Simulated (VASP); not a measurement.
**S: single point with PBE**

Crystal: S.

```
S
1.0
     0.00000    1.95524    2.07372
     1.95524    0.00000    2.07372
     1.95524    1.95524    0.00000
S
1
Direct
  0.00000 0.00000 0.00000
```

This cell differs from its parent crystal: z stretched by +4 % at fixed volume.

- Program: VASP 6.6.1
- Task: single point
- Functional: PBE
- Potentials or basis: VASP PAW PBE potentials, release 64 (S)
- Cutoff: 520 eV
- k mesh: 16 × 16 × 16
- Occupations: fermi-dirac, width 0.03 eV
- Spin: no spin polarisation
- Dipole correction: no
- Further INCAR settings: ALGO = Normal; EDIFF = 1e-06; NBANDS = 9

```yaml
Pressure: -0.1 GPa
Band_gap_on_the_k_mesh: zero (bands 3 and 4 overlap by 5.84 eV)
```

Stress tensor (GPa, compression positive):
```
-1.58  0.00  0.00
 0.00 -1.58  0.00
 0.00  0.00  2.71
```

Levels at points of the mesh, in eV from the Fermi level:
```csv
k point,band 1,band 2,band 3,band 4,band 5,band 6,band 7,band 8
"(0.00, 0.00, 0.00)",-16.73,3.09,3.19,3.19,11.59,12.40,12.40,14.33
"(0.50, 0.00, 0.00)",-12.63,-7.42,1.44,2.28,9.16,11.04,11.93,17.22
"(0.50, 0.50, 0.00)",-11.52,-6.71,-0.34,-0.34,5.97,6.20,22.02,23.18
"(0.50, 0.00, 0.50)",-10.74,-6.27,-1.38,-0.79,5.10,5.76,21.61,22.19
```

Wall time 59 s on 1 thread of AMD EPYC 7R13 (shared host), peak memory 0.13 GiB.
